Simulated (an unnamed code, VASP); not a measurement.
**ZnO: VASP beside the unnamed code**

```
Zn O
1.0
     3.27701    0.00000    0.00000
    -1.63850    2.83797    0.00000
     0.00000    0.00000    4.87455
Zn O
2 2
Cartesian
  0.0000 1.8920 0.0090
  1.6385 0.9460 2.4463
  0.0000 1.8920 1.8535
  1.6385 0.9460 4.2908
```

Alike in both runs: task single point; functional LDA; k mesh 12 × 12 × 6; occupations gaussian, width 0.05 eV; no spin polarisation.

|  | VASP | unnamed code |
| --- | --- | --- |
| version | VASP 6.6.1 | unnamed code |
| potentials or method | VASP PAW LDA potentials, release 64 (Zn, O), cutoff 520 eV | scalar-relativistic, plane waves, PAW |
| valence electrons in the cell | 36 | 36 |

VASP gave:

```
gap on the k mesh at the Fermi level (eV)                     : 0.83
least direct gap on the mesh (eV)                             : 0.83
pressure (GPa)                                                : 2.8
traceless stress, the component that is largest in VASP (GPa) : 16.34
rms of the force components (eV/Å)                            : 0.680
```

**Question.** What did the unnamed code give for the same quantities?

**Answer.** gap on the k mesh at the Fermi level (eV): 0.83; least direct gap on the mesh (eV): 0.83; pressure (GPa): 1.7; traceless stress, the component that is largest in VASP (GPa): 15.63; rms of the force components (eV/Å): 0.637.

LDA's correlation is that of Perdew and Zunger in VASP and of Perdew and Wang (1992) in the unnamed code. Atom by atom the forces differ by 0.043 eV/Å (rms over components).

Cost of the runs:

|  | VASP | unnamed code |
| --- | --- | --- |
| wall time | not given | 24 s |
| run on | 1 core | 1 thread |
| processor | AMD EPYC 7R13 | Arm Neoverse N1 |
| launch command | `mpirun -np 1 vasp_std > vasp.out` | `dft run input.yaml --threads 1 --pin off --max-ram 2048MiB --backend cpu --events-out ev --progress --plain --runs-dir out` |

Each run was timed once on a host shared with other jobs, which can slow it. A run may also have computed things that aren't shown. The unnamed code was a development build.
